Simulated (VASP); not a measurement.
# SnO in VASP: further runs

The runs below take SnO through single point, relaxation of the atoms, with PBE+D3(BJ).

Program: VASP 6.6.1. These are calculated values, not measurements. Logs are shortened: lines on timing, memory, paths and dates and some standing lists are left out, and cuts for length are marked.

**1. The cell of the first run**

The cell holds a slab with vacuum, 4 atoms: a = 3.668 Å, b = 3.668 Å, c = 30.633 Å, α = 90.00°, β = 90.00°, γ = 90.00°.

**2. Single point, PBE+D3(BJ) (biaxial strain -0.040, then relaxed in part)**

INCAR reads:

```
SYSTEM = SnO
PREC = Accurate
ENCUT = 1000
EDIFF = 1E-6
ISMEAR = 0
SIGMA = 0.02
LREAL = .FALSE.
LASPH = .TRUE.
NELM = 120
ALGO = Normal
ISIF = 2
LWAVE = .FALSE.
LCHARG = .FALSE.
LDIPOL = .TRUE.
IDIPOL = 3
DIPOL = 0.5 0.5 0.500
GGA = PE
IVDW = 12
NBANDS = 28
GGA_COMPAT = .FALSE.
NELMDL = -8
```

KPOINTS reads:

```
Automatic mesh
0
G
  6 6 1
  0 0 0
```

POSCAR reads:

```
SnO
1.0
    3.6677380343      0.0000000000      0.0000000000
    0.0000000000      3.6677380343      0.0000000000
    0.0000000000      0.0000000000     30.6334027017
Sn O
2 2
Direct
    0.5000000000      0.0000000000      0.4598719355
    0.0000000000      0.5000000000      0.5401280645
    0.0000000000      0.0000000000      0.5000000000
    0.5000000000      0.5000000000      0.5000000000
```

Potentials or basis: VASP PAW PBE potentials, release 64 (Sn_d, O_h).

Started as:

```bash
$ cat potpaw_PBE.64/Sn_d/POTCAR potpaw_PBE.64/O_h/POTCAR > POTCAR
$ mpirun -np 1 vasp_std > vasp.out
```

OUTCAR:

```text
SYSTEM = SnO
   PREC = Accurate
   ENCUT = 1000
   EDIFF = 1E-6
   ISMEAR = 0
   LREAL = .FALSE.
   LASPH = .TRUE.
   NELM = 120
   ISIF = 2
   GGA = PE
   IVDW = 12
   NELMDL = -8
 IVDW          = 12

 ion  position               nearest neighbor table
   1  0.500  0.000  0.460-   3 2.21   4 2.21   4 2.21   3 2.21   2 3.57   2 3.57   2 3.57   2 3.57

   2  0.000  0.500  0.540-   3 2.21   4 2.21   3 2.21   4 2.21   1 3.57   1 3.57   1 3.57   1 3.57

   3  0.000  0.000  0.500-   1 2.21   2 2.21   2 2.21   1 2.21
   4  0.500  0.500  0.500-   1 2.21   2 2.21   1 2.21   2 2.21

  LATTYP: Found a simple tetragonal cell.
 ALAT       =     3.6677380343
 C/A-ratio  =     8.3521239563

  Lattice vectors:

 A1 = (   3.6677380343,   0.0000000000,   0.0000000000)
 A2 = (   0.0000000000,   3.6677380343,   0.0000000000)
 A3 = (   0.0000000000,   0.0000000000,  30.6334027017)

Analysis of symmetry for initial positions (statically):
=====================================================================
 Subroutine PRICEL returns:
 Original cell was already a primitive cell.

 Routine SETGRP: Setting up the symmetry group for a
 simple tetragonal supercell.

 Subroutine GETGRP returns: Found 16 space group operations
 (whereof  8 operations were pure point group operations)
 out of a pool of 16 trial point group operations.

The static configuration has the point symmetry D_2d.
 The point group associated with its full space group is D_4h.

Analysis of symmetry for dynamics (positions and initial velocities):
=====================================================================
 Subroutine PRICEL returns:
 Original cell was already a primitive cell.

 Routine SETGRP: Setting up the symmetry group for a
 simple tetragonal supercell.

 Subroutine GETGRP returns: Found 16 space group operations
 (whereof  8 operations were pure point group operations)
 out of a pool of 16 trial point group operations.

The dynamic configuration has the point symmetry D_2d.
 The point group associated with its full space group is D_4h.

 Subroutine INISYM returns: Found 16 space group operations
 (whereof  8 operations are pure point group operations),
 and found     1 'primitive' translations

----------------------------------------------------------------------------------------

                                     Primitive cell

  volume of cell :     412.0898

  direct lattice vectors                    reciprocal lattice vectors
     3.667738034  0.000000000  0.000000000     0.272647608  0.000000000  0.000000000
     0.000000000  3.667738034  0.000000000     0.000000000  0.272647608  0.000000000
     0.000000000  0.000000000 30.633402702     0.000000000  0.000000000  0.032644105

  length of vectors
     3.667738034  3.667738034 30.633402702     0.272647608  0.272647608  0.032644105

  position of ions in fractional coordinates (direct lattice)
     0.500000000  0.000000000  0.459871935
     0.000000000  0.500000000  0.540128065
     0.000000000  0.000000000  0.500000000
     0.500000000  0.500000000  0.500000000

  ion indices of the primitive-cell ions
   primitive index   ion index
                 1           1
                 2           2
                 3           3
                 4           4

----------------------------------------------------------------------------------------

 KPOINTS: Automatic mesh

Automatic generation of k-mesh.
 Grid dimensions read from file:
 generate k-points for:    6    6    1

 Generating k-lattice:

  Cartesian coordinates                     Fractional coordinates (reciprocal lattice)
     0.045441268  0.000000000  0.000000000     0.166666667  0.000000000  0.000000000
     0.000000000  0.045441268  0.000000000     0.000000000  0.166666667  0.000000000
     0.000000000  0.000000000  0.032644105     0.000000000  0.000000000  1.000000000

  Length of vectors
     0.045441268  0.045441268  0.032644105

  Shift w.r.t. Gamma in fractional coordinates (k-lattice)
     0.000000000  0.000000000  0.000000000

 Subroutine IBZKPT returns following result:
 ===========================================

 Found     10 irreducible k-points:

 Following reciprocal coordinates:
            Coordinates               Weight
  0.000000  0.000000  0.000000      1.000000
  0.166667  0.000000  0.000000      4.000000
  0.333333  0.000000  0.000000      4.000000
  0.500000  0.000000  0.000000      2.000000
  0.166667  0.166667  0.000000      4.000000
  0.333333  0.166667  0.000000      8.000000
  0.500000  0.166667  0.000000      4.000000
  0.333333  0.333333  0.000000      4.000000
  0.500000  0.333333  0.000000      4.000000
  0.500000  0.500000  0.000000      1.000000
   k-points           NKPTS =     10   k-points in BZ     NKDIM =     10   number of bands    NBANDS=     28
   number of dos      NEDOS =    301   number of ions     NIONS =      4
   total plane-waves  NPLWV = 512000
   dimension x,y,z NGX =    40 NGY =   40 NGZ =  320
   dimension x,y,z NGXF=    80 NGYF=   80 NGZF=  640
   ions per type =               2   2
   NGX,Y,Z   is equivalent  to a cutoff of  18.13, 18.13, 17.37 a.u.
   NGXF,Y,Z  is equivalent  to a cutoff of  36.26, 36.26, 34.73 a.u.
 SYSTEM =  SnO
   PREC   = accura    normal or accurate (medium, high low for compatibility)
   ISTART =      0    job   : 0-new  1-cont  2-samecut
   ICHARG =      2    charge: 1-file 2-atom 10-const
   ISPIN  =      1    spin polarized calculation?
   LNONCOLLINEAR =      F non collinear calculations
   LSORBIT =      F    spin-orbit coupling
   LASPH  =      T    aspherical Exc in radial PAW
   ENCUT  = 1000.0 eV  73.50 Ry    8.57 a.u.   9.46  9.46 78.99*2*pi/ulx,y,z
   NELM   =    120;   NELMIN=  2; NELMDL= -8     # of ELM steps
   EDIFF  = 0.1E-05   stopping-criterion for ELM
   LREAL  =      F    real-space projection
   EDIFFG = 0.1E-04   stopping-criterion for IOM
   NSW    =      0    number of steps for IOM
   IBRION =     -1    ionic relax: 0-MD 1-quasi-New 2-CG
   NFREE  =      0    steps in history (QN), initial steepest desc. (CG)
   ISIF   =      2    stress and relaxation
   ISYM   =      2    0-nonsym 1-usesym 2-fastsym
   POTIM  = 0.5000    time-step for ionic-motion
   TEBEG  =    0.0;   TEEND  =   0.0 temperature during run
   PSTRESS=    0.0 pullay stress
   NELECT =      40.0000    total number of electrons
   NUPDOWN=      -1.0000    fix difference up-down
   EMIN   =  10.00;   EMAX   =-10.00  energy-range for DOS
   EFERMI =   0.00;   METHOD = LEGACY
   ISMEAR =     0;   SIGMA  =   0.02  broadening in eV -4-tet -1-fermi 0-gaus
   EFERMI_NEDOS =   21; number of points for ismear=-14 and -15
   IALGO  =     38    algorithm
   IMIX   =      4    mixing-type and parameters
     AMIX     =   0.40;   BMIX     =  1.00
     AMIX_MAG =   1.60;   BMIX_MAG =  1.00
  volume/ion in A,a.u.               =     103.02       695.23
  Fermi-wavevector in a.u.,A,eV,Ry     =   0.752369  1.421771  7.701701  0.566059
  Thomas-Fermi vector in A             =   1.849564
   LORBIT       =      0    0 simple, 1 ext, 2 COOP (PROOUT), +10 PAW based schemes
   GGA     = PE    functional components
   LHFCALC =     F    Hartree Fock is set to
   AEXX    =    0.0000 exact exchange contribution
   IVDW    =    12    specifies the selected vdW correction
   LEPSILON=     F    determine dielectric tensor
   LRPA    =     F    only Hartree local field effects (RPA)
 non-spin polarized calculation
 Gauss-broadening in eV      SIGMA  =   0.02
  energy-cutoff  :     1000.00
  volume of cell :      412.09
 maximum number of plane-waves:     29699
 NGX is ok and might be reduce to    40

 number of electron      39.9999999 magnetization

 dipolmoment           0.000000      0.000000      0.000000 electrons x Angstroem

 Free energy of the ion-electron system (eV)
  ---------------------------------------------------
  ext. energy  EPLUGINS =         0.00000000
  ---------------------------------------------------
  free energy    TOTEN  =       -22.42293314 eV

  energy without entropy =      -22.42293314  energy(sigma->0) =      -22.42293314

 E-fermi :  -3.4928     XC(G=0):  -2.1885

 val. band max:       -3.6412988718   @ k =   0.3333   0.1667   0.0000
 cond. band min:      -0.4972922437   @ k =   0.5000   0.0000   0.0000
 fundamental gap:      3.1440066281
 Fermi energy:        -3.4927975241

 k-point     1 :       0.0000    0.0000    0.0000
  band No.  band energies     occupation
      1     -24.1219      2.00000
      2     -23.7293      2.00000
      3     -23.6409      2.00000
      4     -23.6409      2.00000
      5     -23.6306      2.00000
      6     -23.6019      2.00000
[... 20 lines left out ...]
     27       2.3705      0.00000
     28       2.4299      0.00000

 k-point     2 :       0.1667    0.0000    0.0000
  band No.  band energies     occupation
      1     -24.1117      2.00000
      2     -23.7340      2.00000
      3     -23.6705      2.00000
      4     -23.6461      2.00000
      5     -23.6455      2.00000
      6     -23.6377      2.00000
[... 20 lines left out ...]
     27       2.6518      0.00000
     28       2.7102      0.00000

 k-point     3 :       0.3333    0.0000    0.0000
  band No.  band energies     occupation
      1     -24.0855      2.00000
      2     -23.9058      2.00000
      3     -23.6658      2.00000
      4     -23.6551      2.00000
      5     -23.6515      2.00000
      6     -23.6511      2.00000
[... 20 lines left out ...]
     27       3.4121      0.00000
     28       3.5379      0.00000

 k-point     4 :       0.5000    0.0000    0.0000
  band No.  band energies     occupation
      1     -24.0291      2.00000
      2     -24.0291      2.00000
      3     -23.6591      2.00000
      4     -23.6591      2.00000
      5     -23.6527      2.00000
      6     -23.6527      2.00000
[... 144 lines left out ...]
     27       4.4349      0.00000
     28       4.5081      0.00000

 k-point     9 :       0.5000    0.3333    0.0000
  band No.  band energies     occupation
      1     -24.0791      2.00000
      2     -24.0791      2.00000
      3     -23.6655      2.00000
      4     -23.6655      2.00000
      5     -23.6267      2.00000
      6     -23.6267      2.00000
[... 20 lines left out ...]
     27       4.4393      0.00000
     28       4.4393      0.00000

 k-point    10 :       0.5000    0.5000    0.0000
  band No.  band energies     occupation
      1     -24.0994      2.00000
      2     -24.0994      2.00000
      3     -23.6704      2.00000
      4     -23.6704      2.00000
      5     -23.6112      2.00000
      6     -23.6112      2.00000
[... 20 lines left out ...]
     27       4.5705      0.00000
     28       4.5705      0.00000

------------------------ aborting loop because EDIFF is reached ----------------------------------------

 vacuum level on the upper side and lower side of the slab       (xc-potential included)        -0.007        -0.007

 Edisp (eV)   -0.59334

 E8    (eV) :    -0.2681

  FORCE on cell =-STRESS in cart. coord.  units (eV):
  Direction    XX          YY          ZZ          XY          YZ          ZX
  --------------------------------------------------------------------------------------
  -------------------------------------------------------------------------------------
  Total       3.21896     3.21896     0.20337     0.00000     0.00000     0.00000
  in kB      12.51510    12.51510     0.79069     0.00000     0.00000     0.00000
  external pressure =        8.61 kB  Pullay stress =        0.00 kB

 VOLUME and BASIS-vectors are now :
 -----------------------------------------------------------------------------
  energy-cutoff  :     1000.00
  volume of cell :      412.09
      direct lattice vectors                 reciprocal lattice vectors
     3.667738034  0.000000000  0.000000000     0.272647608  0.000000000  0.000000000
     0.000000000  3.667738034  0.000000000     0.000000000  0.272647608  0.000000000
     0.000000000  0.000000000 30.633402702     0.000000000  0.000000000  0.032644105

 POSITION                                       TOTAL-FORCE (eV/Angst)
 -----------------------------------------------------------------------------------
      1.83387      0.00000     14.08744        -0.000000      0.000000     -0.086550
      0.00000      1.83387     16.54596         0.000000     -0.000000      0.086550
      0.00000      0.00000     15.31670         0.000000      0.000000      0.000000
      1.83387      1.83387     15.31670        -0.000000      0.000000      0.000000
 -----------------------------------------------------------------------------------
    total drift:                               -0.000000      0.000000      0.000000

  FREE ENERGIE OF THE ION-ELECTRON SYSTEM (eV)
  ---------------------------------------------------
  free  energy   TOTEN  =       -23.0162715688 eV

  energy  without entropy=      -23.0162715688  energy(sigma->0) =      -23.01627157

 vacuum level on the upper side and lower side of the slab         1.978         1.978
```

Run time: 13 min. Hardware: 1 thread of Intel Xeon Platinum 8259CL at 2.50GHz (Skylake/Cascade Lake), shared host; peak memory 1.1 GiB.

What came out:

* Free energy: -23.0163 eV
* Largest force: 0.087 eV/Å
* Band gap on the k mesh: 3.14 eV (least direct gap 3.25 eV)
* Dispersion energy per atom: -0.148 eV

Forces in eV/Å, atoms in the order of the input:
```
Sn   0.000  0.000 -0.087
Sn   0.000  0.000  0.087
O    0.000  0.000  0.000
O    0.000  0.000  0.000
```

Caveat: the cell differs from its parent crystal (biaxial strain -0.040, then relaxed in part); spin-orbit coupling is left out, which moves the levels of the heavy elements.

**3. Relaxation of the atoms, PBE+D3(BJ)**

INCAR reads:

```
SYSTEM = SnO
ALGO = Normal
DIPOL = 0.5 0.5 0.500
EDIFF = 1E-6
EDIFFG = -0.01
ENCUT = 520
GGA = PE
IBRION = 2
IDIPOL = 3
ISIF = 2
ISMEAR = 0
IVDW = 12
KPAR = 4
LASPH = .TRUE.
LCHARG = .FALSE.
LDIPOL = .TRUE.
LREAL = .FALSE.
LWAVE = .FALSE.
NELM = 80
NSW = 70
PREC = Accurate
SIGMA = 0.02
```

KPOINTS reads:

```
k-points
0
G
  6 6 1
  0 0 0
```

POSCAR reads:

```
SnO
1.0
    3.8205604524      0.0000000000      0.0000000000
    0.0000000000      3.8205604524      0.0000000000
    0.0000000000      0.0000000000     42.0562029175
Sn O
4 4
Selective dynamics
Direct
    0.5000000000      0.0000000000      0.4045550846  F F T
    0.0000000000      0.5000000000      0.4607667862  T T T
    0.5000000000      0.0000000000      0.5392332138  F F T
    0.0000000000      0.5000000000      0.5954449154  T T T
    0.0000000000      0.0000000000      0.4326609354  T T T
    0.5000000000      0.5000000000      0.4326609354  T T T
    0.0000000000      0.0000000000      0.5673390646  T T T
    0.5000000000      0.5000000000      0.5673390646  T T T
```

Potentials or basis: VASP PAW PBE potentials, release 64 (Sn_d, O).

Started as:

```bash
$ cat potpaw_PBE.64/Sn_d/POTCAR potpaw_PBE.64/O/POTCAR > POTCAR
$ mpirun -np 4 vasp_std > vasp.out
```

It took 13 min on 4 MPI ranks of AMD EPYC 9R45 (Zen 5), shared host; peak memory 0.75 GiB.

Results (log left out):

```
Free energy                : -46.7270 eV
Energy gained by relaxing  : 17.0 meV/atom
Ionic steps                : 22
Band gap on the k mesh     : 1.08 eV (least direct gap 2.22 eV)
Dispersion energy per atom : -0.181 eV
```

The path:
```tsv
step	energy change (eV)	largest force on free atoms (eV/Å)	pressure (GPa)
1	0.0000	0.1803	-0.06
2	-0.0024	0.0604	-0.14
3	-0.0028	0.0789	-0.19
4	-0.0046	0.1027	-0.20
5	-0.0095	0.1744	-0.21
6	-0.0167	0.3179	-0.25
7	-0.0210	0.5983	-0.31
8	-0.0212	0.5974	-0.31
9	-0.0220	0.5989	-0.31
10	-0.0236	0.6020	-0.31
11	-0.0268	0.6067	-0.31
12	-0.0330	0.6155	-0.31
13	-0.0452	0.6339	-0.31
14	-0.0674	0.6716	-0.31
15	-0.0945	0.7507	-0.29
16	-0.1227	0.4319	-0.19
17	-0.1339	0.1556	-0.07
18	-0.1339	0.1602	-0.06
19	-0.1353	0.0793	-0.02
20	-0.1357	0.0210	0.02
21	-0.1357	0.0219	0.03
22	-0.1358	0.0075	0.02
```

Final structure:
```yaml
crystal:
  lattice:
    - [3.82056, 0.00000, 0.00000]
    - [0.00000, 3.82056, 0.00000]
    - [0.00000, 0.00000, 42.05620]
  atoms:
    - { symbol: Sn, position: [0.50000, 0.00000, 0.41423] }
    - { symbol: Sn, position: [0.00000, 0.50000, 0.47028] }
    - { symbol: Sn, position: [0.50000, 0.00000, 0.52972] }
    - { symbol: Sn, position: [0.00000, 0.50000, 0.58577] }
    - { symbol: O, position: [0.00000, 0.00000, 0.44229] }
    - { symbol: O, position: [0.50000, 0.50000, 0.44229] }
    - { symbol: O, position: [0.00000, 0.00000, 0.55771] }
    - { symbol: O, position: [0.50000, 0.50000, 0.55771] }
```

Levels at points of the mesh, in eV from the valence-band top:
| k point | band 36 | band 37 | band 38 | band 39 | band 40 | band 41 | band 42 | band 43 | band 44 | band 45 |
| --- | --- | --- | --- | --- | --- | --- | --- | --- | --- | --- |
| (0.00, 0.00, 0.00) | -2.52 | -2.52 | -2.52 | -1.24 | -0.01 | 2.21 | 2.31 | 2.40 | 3.78 | 3.78 |
| (0.50, 0.00, 0.00) | -4.13 | -1.86 | -1.86 | -1.23 | -1.23 | 2.35 | 2.35 | 3.35 | 3.35 | 4.97 |
| (0.50, 0.50, 0.00) | -1.88 | -1.87 | -1.87 | -1.40 | -1.40 | 1.08 | 1.08 | 2.91 | 2.91 | 3.87 |

Caveat: spin-orbit coupling is left out, which moves the levels of the heavy elements.

(Part 1 of 2 ends here.)
